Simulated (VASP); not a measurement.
# Li63GaO32 (a cell with a defect) in VASP: single point with PBEsol

Aim: the single point of Li63GaO32 (a cell with a defect) with PBEsol.

Everything below comes from runs of VASP 6.6.1. Logs are shortened: lines on timing, memory, paths and dates and some standing lists are left out, and cuts for length are marked.

## Step 1: The cell of the first run

The cell holds a defect, 96 atoms: a = 9.160 Å, b = 9.160 Å, c = 9.160 Å, α = 90.00°, β = 90.00°, γ = 90.00°.

## Step 2: Single point, PBEsol

Contents of INCAR:

```
ALGO = Normal ; EDIFF = 1E-6
ENCUT = 650 ; GGA = PS
GGA_COMPAT = F ; ISIF = 2
ISMEAR = -1 ; ISYM = 0
LASPH = T ; LCHARG = T
LELF = T ; LREAL = Auto
LVHAR = T ; LWAVE = F
NBANDS = 251 ; NELECT = 392.0
NELM = 120 ; PREC = Accurate
SIGMA = 0.05
```

Contents of KPOINTS:

```
Automatic mesh
0
Gamma
  1 1 1
  0.25 0.25 0.25
```

Contents of POSCAR:

```
Li63GaO32
1.0
    9.1597740000      0.0000000000      0.0000000000
    0.0000000000      9.1597740000      0.0000000000
    0.0000000000      0.0000000000      9.1597740000
Li Ga O
63 1 32
Direct
    0.3749780000      0.1247640000      0.1251720000
    0.3749880000      0.1247770000      0.6251500000
    0.3749900000      0.6247390000      0.1252020000
    0.8750400000      0.1247910000      0.1252200000
    0.8750100000      0.1247690000      0.6251590000
    0.8750110000      0.6247300000      0.1251980000
    0.8750220000      0.6247500000      0.6251860000
    0.1248910000      0.3746480000      0.1251510000
    0.1212380000      0.3710080000      0.6200910000
    0.1248990000      0.8748760000      0.1252090000
    0.1213360000      0.8784650000      0.6302010000
    0.6251210000      0.3746450000      0.1252050000
    0.6287000000      0.3710510000      0.6301990000
    0.6251180000      0.8748660000      0.1252570000
    0.6287760000      0.8784960000      0.6201960000
    0.1248890000      0.1247220000      0.3750670000
    0.1249020000      0.1247710000      0.8753000000
    0.1212380000      0.6196500000      0.3714060000
    0.1213340000      0.6297520000      0.8788590000
    0.6251220000      0.1247890000      0.3750740000
    0.6251220000      0.1248500000      0.8752950000
    0.6286920000      0.6297770000      0.3714800000
    0.6287720000      0.6197780000      0.8789240000
    0.1245910000      0.1248370000      0.1252510000
    0.1246660000      0.1248060000      0.6252600000
    0.1246660000      0.6248500000      0.1252050000
    0.1075820000      0.6248080000      0.6251880000
    0.6256310000      0.1248380000      0.1252560000
    0.6254860000      0.1248430000      0.6252610000
    0.6254910000      0.6248440000      0.1252570000
    0.6425580000      0.6248800000      0.6252880000
    0.3699260000      0.3710130000      0.3714410000
    0.3800170000      0.3710730000      0.8788950000
    0.3800120000      0.8784560000      0.3715180000
    0.3700020000      0.8785260000      0.8789610000
    0.8749850000      0.3746380000      0.3750580000
    0.8750260000      0.3746410000      0.8752870000
    0.8750350000      0.8748640000      0.3750640000
    0.8750730000      0.8748650000      0.8752860000
    0.3750890000      0.3744220000      0.1252280000
    0.3750210000      0.3573490000      0.6252140000
    0.3750940000      0.8752420000      0.1252910000
    0.3751770000      0.8923260000      0.6253430000
    0.8750800000      0.3743480000      0.1252380000
    0.8750420000      0.3744290000      0.6252460000
    0.8750920000      0.8753840000      0.1252510000
    0.8751170000      0.8752490000      0.6252510000
    0.3750890000      0.1248040000      0.3748210000
    0.3750970000      0.1248600000      0.8756420000
    0.3750300000      0.6247980000      0.3577510000
    0.3751600000      0.6249190000      0.8927240000
    0.8750810000      0.1248280000      0.3747630000
    0.8750920000      0.1248360000      0.8758020000
    0.8750390000      0.6248370000      0.3748480000
    0.8751120000      0.6248410000      0.8756700000
    0.1230960000      0.3728280000      0.3732540000
    0.1219140000      0.3716600000      0.8784150000
    0.1219230000      0.8779910000      0.3720940000
    0.1231620000      0.8767710000      0.8772060000
    0.6282530000      0.3716760000      0.3720830000
    0.6270240000      0.3729450000      0.8771980000
    0.6270380000      0.8767980000      0.3733400000
    0.6283830000      0.8781600000      0.8785590000
    0.3750530000      0.6248110000      0.6252210000
    0.0005280000      0.9993410000      0.9997650000
    0.0019210000      0.9979140000      0.5011090000
    0.0019170000      0.5006860000      0.9983320000
    0.0004820000      0.5003980000      0.5008140000
    0.4991700000      0.9979630000      0.9983780000
    0.4994270000      0.9993170000      0.5008690000
    0.4994250000      0.5004510000      0.9997350000
    0.4929000000      0.5068740000      0.5072900000
    0.2509360000      0.2516730000      0.9983330000
    0.2506440000      0.2502420000      0.5008190000
    0.2506900000      0.7491750000      0.9997390000
    0.2571210000      0.7426600000      0.5072960000
    0.7495890000      0.2502800000      0.9997610000
    0.7481610000      0.2516700000      0.5011060000
    0.7482060000      0.7489260000      0.9983740000
    0.7495650000      0.7491710000      0.5008610000
    0.2509380000      0.9979150000      0.2520950000
    0.2506950000      0.9993190000      0.7495980000
    0.2506490000      0.5004000000      0.2506630000
    0.2571180000      0.5068860000      0.7430710000
    0.7495930000      0.9993420000      0.2506970000
    0.7482070000      0.9979600000      0.7493420000
    0.7481600000      0.5006900000      0.2520860000
    0.7495630000      0.5004440000      0.7495900000
    0.0004950000      0.2502470000      0.2506670000
    0.0019130000      0.2516630000      0.7493070000
    0.0019140000      0.7488840000      0.2520840000
    0.0005330000      0.7491580000      0.7495730000
    0.4991380000      0.2516670000      0.2520830000
    0.4993990000      0.2502820000      0.7495760000
    0.4993970000      0.7491580000      0.2507050000
    0.4929880000      0.7427330000      0.7431550000
```

Potentials or basis: VASP PAW PBE potentials, release 64 (Li_sv, Ga_d, O).

Launch:

```
$ cat potpaw_PBE.64/Li_sv/POTCAR potpaw_PBE.64/Ga_d/POTCAR potpaw_PBE.64/O/POTCAR > POTCAR
$ mpirun -np 1 vasp_std > vasp.out
```

OUTCAR:

```text
EDIFF = 1E-6
   ENCUT = 650
   GGA = PS
   ISIF = 2
   ISMEAR = -1
   ISYM = 0
   LASPH = T
   LREAL = Auto
   NELECT = 392.0
   NELM = 120
   PREC = Accurate

 ion  position               nearest neighbor table
   1  0.375  0.125  0.125-  69 2.00  73 2.00  81 2.00  93 2.00  42 2.29  49 2.29  48 2.29  40 2.29
                            24 2.29  28 2.30
   2  0.375  0.125  0.625-  74 1.98  70 1.98  82 1.98  94 1.98  43 2.13  41 2.13  25 2.29  48 2.29
                            49 2.29  29 2.29
   3  0.375  0.625  0.125-  83 1.98  71 1.98  75 1.98  95 1.98  51 2.13  50 2.13  40 2.29  26 2.29
                            30 2.29  42 2.29
   4  0.875  0.125  0.125-  89 1.99  85 1.99  65 1.99  77 1.99  46 2.28  28 2.28  53 2.28  52 2.29
                            24 2.29  44 2.29
   5  0.875  0.125  0.625-  86 2.00  78 2.00  66 2.00  90 2.00  47 2.29  29 2.29  25 2.29  45 2.29
                            52 2.29  53 2.30
   6  0.875  0.625  0.125-  87 2.00  67 2.00  79 2.00  91 2.00  30 2.29  55 2.29  54 2.29  26 2.29
                            44 2.29  46 2.30
   7  0.875  0.625  0.625-  88 1.98  68 1.98  80 1.98  92 1.98  31 2.13  27 2.13  45 2.29  54 2.29
                            55 2.29  47 2.29
   8  0.125  0.375  0.125-  89 1.98  67 1.99  73 1.99  83 1.99  57 2.26  56 2.27  44 2.29  24 2.29
                            40 2.29  26 2.29
   9  0.121  0.371  0.620-  90 1.95  68 1.95  74 1.96  84 2.09  45 2.26  25 2.26  56 2.26  41 2.33
                            27 2.33  57 2.37
  10  0.125  0.875  0.125-  65 1.98  91 1.99  81 1.99  75 1.99  58 2.26  59 2.27  46 2.29  24 2.29
                            26 2.29  42 2.29
  11  0.121  0.878  0.630-  66 1.95  92 1.96  82 1.96  76 2.09  47 2.26  25 2.26  59 2.26  27 2.33
                            43 2.33  58 2.36
[... 164 lines left out ...]
  94  0.499  0.250  0.750-  41 1.89  13 1.96  33 1.96   2 1.98  49 1.99  29 1.99  21 1.99  61 2.00

  95  0.499  0.749  0.251-  50 1.89  22 1.96  34 1.96   3 1.98  42 1.99  30 1.99  14 1.99  62 2.00

  96  0.493  0.743  0.743-  64 1.87  51 2.05  43 2.05  31 2.05  23 2.09  15 2.09  35 2.09  63 2.15

IMPORTANT INFORMATION: All symmetrisations will be switched off!
NOSYMM: (Re-)initialisation of all symmetry stuff for point group C_1.

----------------------------------------------------------------------------------------

                                     Primitive cell

  volume of cell :     768.5184

  direct lattice vectors                    reciprocal lattice vectors
     9.159774000  0.000000000  0.000000000     0.109172999  0.000000000  0.000000000
     0.000000000  9.159774000  0.000000000     0.000000000  0.109172999  0.000000000
     0.000000000  0.000000000  9.159774000     0.000000000  0.000000000  0.109172999

  length of vectors
     9.159774000  9.159774000  9.159774000     0.109172999  0.109172999  0.109172999

  position of ions in fractional coordinates (direct lattice)
     0.374978000  0.124764000  0.125172000
     0.374988000  0.124777000  0.625150000
     0.374990000  0.624739000  0.125202000
     0.875040000  0.124791000  0.125220000
     0.875010000  0.124769000  0.625159000
     0.875011000  0.624730000  0.125198000
[... 88 lines left out ...]
     0.499397000  0.749158000  0.250705000
     0.492988000  0.742733000  0.743155000

  ion indices of the primitive-cell ions
   primitive index   ion index
                 1           1
                 2           2
                 3           3
                 4           4
                 5           5
                 6           6
[... 88 lines left out ...]
                95          95
                96          96

----------------------------------------------------------------------------------------

 KPOINTS: Automatic mesh

Automatic generation of k-mesh.
 Grid dimensions read from file:
 generate k-points for:    1    1    1
   k-points           NKPTS =      4   k-points in BZ     NKDIM =      4   number of bands    NBANDS=    251
   number of dos      NEDOS =    301   number of ions     NIONS =     96
   total plane-waves  NPLWV = 512000
   dimension x,y,z NGX =    80 NGY =   80 NGZ =   80
   dimension x,y,z NGXF=   160 NGYF=  160 NGZF=  160
   ions per type =              63   1  32
   NGX,Y,Z   is equivalent  to a cutoff of  14.52, 14.52, 14.52 a.u.
   NGXF,Y,Z  is equivalent  to a cutoff of  29.04, 29.04, 29.04 a.u.
 SYSTEM =  unknown system
   PREC   = accura    normal or accurate (medium, high low for compatibility)
   ISTART =      0    job   : 0-new  1-cont  2-samecut
   ICHARG =      2    charge: 1-file 2-atom 10-const
   ISPIN  =      1    spin polarized calculation?
   LNONCOLLINEAR =      F non collinear calculations
   LSORBIT =      F    spin-orbit coupling
   LASPH  =      T    aspherical Exc in radial PAW
   ENCUT  =  650.0 eV  47.77 Ry    6.91 a.u.  19.04 19.04 19.04*2*pi/ulx,y,z
   NELM   =    120;   NELMIN=  2; NELMDL= -5     # of ELM steps
   EDIFF  = 0.1E-05   stopping-criterion for ELM
   LREAL  =      T    real-space projection
   EDIFFG = 0.1E-04   stopping-criterion for IOM
   NSW    =      0    number of steps for IOM
   IBRION =     -1    ionic relax: 0-MD 1-quasi-New 2-CG
   NFREE  =      0    steps in history (QN), initial steepest desc. (CG)
   ISIF   =      2    stress and relaxation
   ISYM   =      0    0-nonsym 1-usesym 2-fastsym
   POTIM  = 0.5000    time-step for ionic-motion
   TEBEG  =    0.0;   TEEND  =   0.0 temperature during run
   PSTRESS=    0.0 pullay stress
   NELECT =     392.0000    total number of electrons
   NUPDOWN=      -1.0000    fix difference up-down
   EMIN   =  10.00;   EMAX   =-10.00  energy-range for DOS
   EFERMI =   0.00;   METHOD = LEGACY
   ISMEAR =    -1;   SIGMA  =   0.05  broadening in eV -4-tet -1-fermi 0-gaus
   EFERMI_NEDOS =   21; number of points for ismear=-14 and -15
   IALGO  =     38    algorithm
   IMIX   =      4    mixing-type and parameters
     AMIX     =   0.40;   BMIX     =  1.00
     AMIX_MAG =   1.60;   BMIX_MAG =  1.00
  volume/ion in A,a.u.               =       8.01        54.02
  Fermi-wavevector in a.u.,A,eV,Ry     =   1.308033  2.471824 23.278899  1.710951
  Thomas-Fermi vector in A             =   2.438728
   LORBIT       =      0    0 simple, 1 ext, 2 COOP (PROOUT), +10 PAW based schemes
   GGA     = PS    functional components
   LHFCALC =     F    Hartree Fock is set to
   AEXX    =    0.0000 exact exchange contribution
   IVDW    =     0    specifies the selected vdW correction
   LEPSILON=     F    determine dielectric tensor
   LRPA    =     F    only Hartree local field effects (RPA)
 non-spin polarized calculation
  energy-cutoff  :      650.00
  volume of cell :      768.52
 maximum number of plane-waves:     28948
 NGX is ok and might be reduce to    80
   NGX = 39   NGY = 39   NGZ = 39

 number of electron     392.0000124 magnetization

 Free energy of the ion-electron system (eV)
  ---------------------------------------------------
  ext. energy  EPLUGINS =         0.00000000
  ---------------------------------------------------
  free energy    TOTEN  =      -479.00714296 eV

  energy without entropy =     -479.00714296  energy(sigma->0) =     -479.00714296

 E-fermi :   2.8215     XC(G=0): -10.0653

 val. band max:        1.4567185474   @ k =  -0.2500  -0.2500   0.2500
 cond. band min:       5.8441148134   @ k =  -0.2500  -0.2500   0.2500
 fundamental gap:      4.3873962660
 Fermi energy:         2.8215221457

 k-point     1 :       0.2500    0.2500    0.2500
  band No.  band energies     occupation
      1     -40.9438      2.00000
      2     -40.9317      2.00000
      3     -40.9316      2.00000
      4     -40.9215      2.00000
      5     -40.9128      2.00000
      6     -40.9127      2.00000
[... 833 lines left out ...]
    207       8.1815      0.00000
    208       8.2480      0.00000
 [bands above 208 left out]

------------------------ aborting loop because EDIFF is reached ----------------------------------------

  FORCE on cell =-STRESS in cart. coord.  units (eV):
  Direction    XX          YY          ZZ          XY          YZ          ZX
  --------------------------------------------------------------------------------------
  -------------------------------------------------------------------------------------
  Total       -7.4481581     -7.4409332     -7.4525792     -0.0114013     -0.0241946     -0.0115443
  in kB      -15.5276307    -15.5125684    -15.5368476     -0.0237690     -0.0504399     -0.0240671
  external PRESSURE =     -15.5256822 kB  Pullay stress =       0.0000000 kB

 VOLUME and BASIS-vectors are now :
 -----------------------------------------------------------------------------
  energy-cutoff  :      650.00
  volume of cell :      768.52
      direct lattice vectors                 reciprocal lattice vectors
     9.159774000  0.000000000  0.000000000     0.109172999  0.000000000  0.000000000
     0.000000000  9.159774000  0.000000000     0.000000000  0.109172999  0.000000000
     0.000000000  0.000000000  9.159774000     0.000000000  0.000000000  0.109172999

 POSITION                                       TOTAL-FORCE (eV/Angst)
 -----------------------------------------------------------------------------------
      3.43471      1.14281      1.14655         0.004710      0.004792      0.001505
      3.43481      1.14293      5.72623         0.003192      0.005625      0.001999
      3.43482      5.72247      1.14682         0.002752      0.004986      0.000925
      8.01517      1.14306      1.14699         0.001681      0.003285     -0.000018
      8.01489      1.14286      5.72632         0.002720      0.004820      0.003349
      8.01490      5.72239      1.14679         0.002755      0.006718      0.001467
[... 88 lines left out ...]
      4.57436      6.86212      2.29640         0.009813      0.008297     -0.007621
      4.51566      6.80327      6.80713         0.007636      0.007208      0.008463
 -----------------------------------------------------------------------------------
    total drift:                                0.008952      0.041131     -0.010827

  FREE ENERGIE OF THE ION-ELECTRON SYSTEM (eV)
  ---------------------------------------------------
  free  energy   TOTEN  =      -479.0071429609 eV

  energy  without entropy=     -479.0071429609  energy(sigma->0) =     -479.00714296
```

It took 1.7 h on 1 thread of Intel Xeon 8259CL, shared host; peak memory 1.4 GiB.

What came out:

```
Free energy   : -479.0071 eV
Largest force : 0.031 eV/Å
```

Forces on the atoms (eV/Å):
```
Li   0.005  0.005  0.002
Li   0.003  0.006  0.002
Li   0.003  0.005  0.001
Li   0.002  0.003  0.000
Li   0.003  0.005  0.003
Li   0.003  0.007  0.001
Li   0.003  0.005  0.001
Li   0.003  0.004  0.003
Li   0.010  0.011  0.013
Li   0.004  0.002 -0.002
Li   0.011 -0.004 -0.005
Li   0.002  0.004  0.000
Li  -0.005  0.010 -0.007
Li   0.001  0.002  0.001
Li  -0.005 -0.003  0.013
Li   0.004  0.006  0.004
Li   0.003  0.001  0.000
Li   0.012  0.012  0.010
Li   0.010 -0.008 -0.005
Li   0.000  0.003  0.003
Li   0.001  0.002  0.000
Li  -0.005 -0.007  0.008
Li  -0.005  0.013 -0.005
Li   0.002 -0.004 -0.001
Li   0.000 -0.004 -0.002
Li   0.000 -0.004 -0.002
Li   0.024 -0.002 -0.003
Li  -0.008 -0.004  0.000
Li  -0.003 -0.004 -0.001
Li  -0.003 -0.004 -0.001
Li  -0.031 -0.003 -0.003
Li   0.013  0.010  0.009
Li  -0.006  0.012 -0.007
Li  -0.005 -0.004  0.009
Li   0.013 -0.005 -0.006
Li   0.004  0.005  0.002
Li   0.001  0.004  0.002
Li   0.000  0.004  0.002
Li   0.003  0.003 -0.001
Li  -0.003 -0.004  0.000
Li  -0.003  0.028 -0.002
Li  -0.002 -0.005 -0.004
Li  -0.004 -0.028 -0.004
Li  -0.003  0.000 -0.001
Li  -0.002 -0.004  0.000
Li  -0.002 -0.010 -0.002
Li  -0.002 -0.006 -0.003
Li  -0.003  0.000  0.001
Li  -0.003 -0.004 -0.001
Li  -0.002 -0.002  0.021
Li  -0.004 -0.003 -0.031
Li  -0.003 -0.002  0.005
Li  -0.003 -0.004 -0.009
Li  -0.003  0.000  0.001
Li  -0.003 -0.004 -0.001
Li  -0.001  0.000 -0.001
Li   0.004  0.005 -0.012
Li   0.007 -0.012  0.006
Li  -0.002 -0.004 -0.006
Li  -0.012  0.005  0.005
Li  -0.005 -0.001 -0.003
Li  -0.006 -0.004 -0.002
Li  -0.011 -0.012 -0.011
Ga   0.000  0.001  0.001
O   -0.003  0.002  0.004
O   -0.007  0.007 -0.004
O   -0.006 -0.004  0.006
O   -0.008 -0.009 -0.007
O    0.003  0.005  0.006
O    0.009  0.008 -0.009
O    0.008 -0.010  0.008
O    0.015 -0.011 -0.010
O   -0.002 -0.007  0.007
O   -0.009 -0.009 -0.008
O   -0.010  0.008  0.009
O   -0.012  0.014 -0.010
O    0.002 -0.003  0.003
O    0.007 -0.007 -0.003
O    0.006  0.002  0.007
O    0.008  0.008 -0.009
O   -0.004  0.007 -0.007
O   -0.010  0.008  0.009
O   -0.008 -0.009 -0.008
O   -0.010 -0.012  0.015
O    0.004  0.003 -0.003
O    0.006  0.005  0.003
O    0.007 -0.004 -0.006
O    0.008 -0.009  0.009
O   -0.002 -0.004 -0.002
O   -0.006 -0.006  0.004
O   -0.007  0.005 -0.006
O   -0.008  0.007  0.010
O    0.004 -0.007 -0.006
O    0.008 -0.007  0.009
O    0.010  0.008 -0.008
O    0.008  0.007  0.008
```

Caveat: the cell carries a net charge on a neutralising background, which shifts energy and pressure; the cell is charged against a uniform background, so pressure and absolute levels hang on convention; the PAW data sets were made with another functional, which shifts forces and pressure a little.
